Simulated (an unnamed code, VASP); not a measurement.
**HfSiO4: VASP beside the unnamed code**

```
CELL_PARAMETERS angstrom
-2.31003 2.31003 3.04714
2.31003 -2.31003 3.04714
2.31003 2.31003 -3.04714
ATOMIC_POSITIONS crystal
Hf 0.00000 0.00000 0.00000
Si 0.50000 0.50000 0.00000
O 0.85595 0.43387 0.00000
O 0.14405 0.14405 0.57792
O 0.56613 0.56613 0.42208
O 0.43387 0.85595 0.00000
```

Alike in both runs: functional PBE; k mesh 8 × 8 × 8; occupations gaussian, width 0.02 eV; no spin polarisation.

The unnamed code relaxed the structure, and its values are those at the end. VASP's run is a single point on that final structure, the one shown.

|  | VASP | unnamed code |
| --- | --- | --- |
| version | VASP 6.6.1 | unnamed code |
| potentials or method | VASP PAW PBE potentials, release 64 (Hf_pv, Si, O) | scalar-relativistic, plane waves, PAW |
| plane-wave cutoff (eV) | 600 | 420 |
| valence electrons in the cell | 38 | 54 |

The unnamed code gave:

```
gap on the k mesh at the Fermi level (eV) : 3.54
least direct gap on the mesh (eV)         : 3.54
pressure (GPa)                            : 0.0
rms of the force components (eV/Å)        : 0.002
```

Question: Which values does VASP return?

Answer: gap on the k mesh at the Fermi level (eV): 3.47; least direct gap on the mesh (eV): 3.47; pressure (GPa): -1.5; rms of the force components (eV/Å): 0.077.

With one functional, cell and mesh, what is left measures potentials, basis and numerics. VASP's potentials hold 38 valence electrons a cell and the unnamed code's 54, so a difference there can come from the potentials and not from the codes.

Spin-orbit coupling is off throughout.

Run times:

|  | VASP | unnamed code |
| --- | --- | --- |
| wall time | not given | 65 s |
| run on | 1 core | 1 thread |
| processor | Intel Xeon 6975P-C (Granite Rapids) | Intel Xeon at 2.5 GHz (Skylake/Cascade Lake) |
| launch command | `mpirun -np 1 vasp_std > vasp.out` | `dft run input.yaml --threads 1 --pin off --max-ram 2560MiB --backend cpu --events-out ev --progress --plain --runs-dir out` |

Each time is that of a single run on a host shared with other jobs, which can slow it. The unnamed code's time covers its whole relaxation, of 3 steps. The unnamed code was a development build.
